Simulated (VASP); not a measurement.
# Nb (P6/mmm) in VASP: single point with LDA

Aim: the single point of Nb with LDA.

All numbers are computed with VASP 6.6.1; they aren't measurements. Logs are shortened: lines on timing, memory, paths and dates and some standing lists are left out, and cuts for length are marked.

### 1 The cell of the first run

Symmetry: P6/mmm, No. 191, hexagonal system. Conventional cell: a = 2.601 Å, b = 2.601 Å, c = 2.471 Å, α = 90.00°, β = 90.00°, γ = 120.00°. Nb (site symmetry 6/mmm) has 8 Nb at 2.47 to 2.60 Å within 3.3 Å.

This isn't the form of Nb at room conditions, which is bcc.

### 2 Single point, LDA

Contents of INCAR:

```
SYSTEM = Nb
ALGO = Normal
EDIFF = 1E-6
ENCUT = 500
GGA = CA
GGA_COMPAT = .FALSE.
ISIF = 2
ISMEAR = -1
LASPH = .TRUE.
LCHARG = .FALSE.
LREAL = .FALSE.
LWAVE = .FALSE.
NBANDS = 12
NELM = 120
PREC = Accurate
SIGMA = 0.1
```

Contents of KPOINTS:

```
k-points
0
G
  17 17 16
  0 0 0
```

Contents of POSCAR:

```
Nb
1.0
    2.6009649741      0.0000000000      0.0000000000
   -1.3004824871      2.2525017419      0.0000000000
    0.0000000000      0.0000000000      2.4713717135
Nb
1
Direct
    0.0000000000      0.0000000000      0.0000000000
```

Potentials or basis: VASP PAW LDA potentials, release 64 (Nb_sv).

The run is started by

```bash
cat potpaw_LDA.64/Nb_sv/POTCAR > POTCAR
mpirun -np 1 vasp_std > vasp.out
```

OUTCAR:

```text
SYSTEM = Nb
   EDIFF = 1E-6
   ENCUT = 500
   GGA = CA
   ISIF = 2
   ISMEAR = -1
   LASPH = .TRUE.
   LREAL = .FALSE.
   NELM = 120
   PREC = Accurate

 ion  position               nearest neighbor table
   1  0.000  0.000  0.000-

  LATTYP: Found a hexagonal cell.
 ALAT       =     2.6009649741
 C/A-ratio  =     0.9501749305

  Lattice vectors:

 A1 = (   2.6009649741,   0.0000000000,   0.0000000000)
 A2 = (  -1.3004824871,   2.2525017419,   0.0000000000)
 A3 = (   0.0000000000,   0.0000000000,   2.4713717135)

Analysis of symmetry for initial positions (statically):
=====================================================================
 Subroutine PRICEL returns:
 Original cell was already a primitive cell.

 Routine SETGRP: Setting up the symmetry group for a
 hexagonal supercell.

 Subroutine GETGRP returns: Found 24 space group operations
 (whereof 24 operations were pure point group operations)
 out of a pool of 24 trial point group operations.

The static configuration has the point symmetry D_6h.

Analysis of symmetry for dynamics (positions and initial velocities):
=====================================================================
 Subroutine PRICEL returns:
 Original cell was already a primitive cell.

 Routine SETGRP: Setting up the symmetry group for a
 hexagonal supercell.

 Subroutine GETGRP returns: Found 24 space group operations
 (whereof 24 operations were pure point group operations)
 out of a pool of 24 trial point group operations.

The dynamic configuration has the point symmetry D_6h.

 Subroutine INISYM returns: Found 24 space group operations
 (whereof 24 operations are pure point group operations),
 and found     1 'primitive' translations

----------------------------------------------------------------------------------------

                                     Primitive cell

  volume of cell :      14.4790

  direct lattice vectors                    reciprocal lattice vectors
     2.600964974  0.000000000  0.000000000     0.384472690  0.221975411  0.000000000
    -1.300482487  2.252501742  0.000000000     0.000000000  0.443950822  0.000000000
     0.000000000  0.000000000  2.471371713     0.000000000  0.000000000  0.404633586

  length of vectors
     2.600964974  2.600964974  2.471371713     0.443950822  0.443950822  0.404633586

  position of ions in fractional coordinates (direct lattice)
     0.000000000  0.000000000  0.000000000

  ion indices of the primitive-cell ions
   primitive index   ion index
                 1           1

[... 81 lines left out ...]
   PSTRESS=    0.0 pullay stress
   NELECT =      13.0000    total number of electrons
   NUPDOWN=      -1.0000    fix difference up-down
   EMIN   =  10.00;   EMAX   =-10.00  energy-range for DOS
   EFERMI =   0.00;   METHOD = LEGACY
   ISMEAR =    -1;   SIGMA  =   0.10  broadening in eV -4-tet -1-fermi 0-gaus
   EFERMI_NEDOS =   21; number of points for ismear=-14 and -15
   IALGO  =     38    algorithm
   IMIX   =      4    mixing-type and parameters
     AMIX     =   0.40;   BMIX     =  1.00
     AMIX_MAG =   1.60;   BMIX_MAG =  1.00
  volume/ion in A,a.u.               =      14.48        97.71
  Fermi-wavevector in a.u.,A,eV,Ry     =   1.579344  2.984527 33.937382  2.494327
  Thomas-Fermi vector in A             =   2.679737
   LORBIT       =      0    0 simple, 1 ext, 2 COOP (PROOUT), +10 PAW based schemes
   GGA     = CA    functional components
   LHFCALC =     F    Hartree Fock is set to
   AEXX    =    0.0000 exact exchange contribution
   IVDW    =     0    specifies the selected vdW correction
   LEPSILON=     F    determine dielectric tensor
   LRPA    =     F    only Hartree local field effects (RPA)
 non-spin polarized calculation
  energy-cutoff  :      500.00
  volume of cell :       14.48
 maximum number of plane-waves:       393
 NGX is ok and might be reduce to    20

 number of electron      12.9999999 magnetization

 Free energy of the ion-electron system (eV)
  ---------------------------------------------------
  ext. energy  EPLUGINS =         0.00000000
  ---------------------------------------------------
  free energy    TOTEN  =       -10.03108718 eV

  energy without entropy =       -9.99881421  energy(sigma->0) =      -10.01495069

 E-fermi :  14.8177     XC(G=0): -13.8158

 val. band max:       14.8079487128   @ k =   0.1765   0.0588   0.3125
 cond. band min:      14.8203103093   @ k =   0.0588   0.0000   0.5000
 fundamental gap:      0.0123615965
 Fermi energy:        14.8177489169

 k-point     1 :       0.0000    0.0000    0.0000
  band No.  band energies     occupation
      1     -39.9200      2.00000
      2     -14.4848      2.00000
      3     -14.3960      2.00000
      4     -14.3960      2.00000
      5       8.3652      2.00000
      6      10.3507      2.00000
      7      14.6540      1.67451
      8      14.6540      1.67451
      9      21.8301      0.00000
     10      21.8301      0.00000
     11      27.2078      0.00000
     12      31.5525      0.00000
[... 331 lines left out ...]
 k-point    24 :       0.1765    0.1765    0.0000
  band No.  band energies     occupation
      1     -39.5058      2.00000
      2     -16.3633      2.00000
      3     -15.1004      2.00000
      4     -14.2267      2.00000
      5      11.1234      2.00000
      6      12.2004      2.00000
      7      12.6275      2.00000
      8      18.2758      0.00000
      9      19.5054      0.00000
     10      20.6160      0.00000
     11      30.0710      0.00000
     12      30.8115      0.00000

 [... further k-points ...]

------------------------ aborting loop because EDIFF is reached ----------------------------------------

  FORCE on cell =-STRESS in cart. coord.  units (eV):
  Direction    XX          YY          ZZ          XY          YZ          ZX
  --------------------------------------------------------------------------------------
  -------------------------------------------------------------------------------------
  Total        5.3372961      5.3372961      5.3490665     -0.0000000     -0.0000000      0.0000000
  in kB      590.6009871    590.6009871    591.9034501     -0.0000000     -0.0000000      0.0000000
  external PRESSURE =     591.0351414 kB  Pullay stress =       0.0000000 kB

 VOLUME and BASIS-vectors are now :
 -----------------------------------------------------------------------------
  energy-cutoff  :      500.00
  volume of cell :       14.48
      direct lattice vectors                 reciprocal lattice vectors
     2.600964974  0.000000000  0.000000000     0.384472690  0.221975411  0.000000000
    -1.300482487  2.252501742  0.000000000     0.000000000  0.443950822  0.000000000
     0.000000000  0.000000000  2.471371713     0.000000000  0.000000000  0.404633586

 POSITION                                       TOTAL-FORCE (eV/Angst)
 -----------------------------------------------------------------------------------
      0.00000      0.00000      0.00000        -0.000000      0.000000      0.000000
 -----------------------------------------------------------------------------------
    total drift:                               -0.000000      0.000000      0.000000

  FREE ENERGIE OF THE ION-ELECTRON SYSTEM (eV)
  ---------------------------------------------------
  free  energy   TOTEN  =       -10.0310871752 eV

  energy  without entropy=       -9.9988142140  energy(sigma->0) =      -10.01495069
```

Wall time 21 s (1 thread of Intel Xeon 8481C, shared host); peak memory 0.16 GiB.

What came out:

| Item | Value |
| --- | --- |
| Free energy | -10.0311 eV |
| Pressure | 59.1 GPa |
| Band gap on the k mesh | zero (an odd number of electrons rules out a gap without spin polarisation) |

Caveat: the cell stands under pressure.
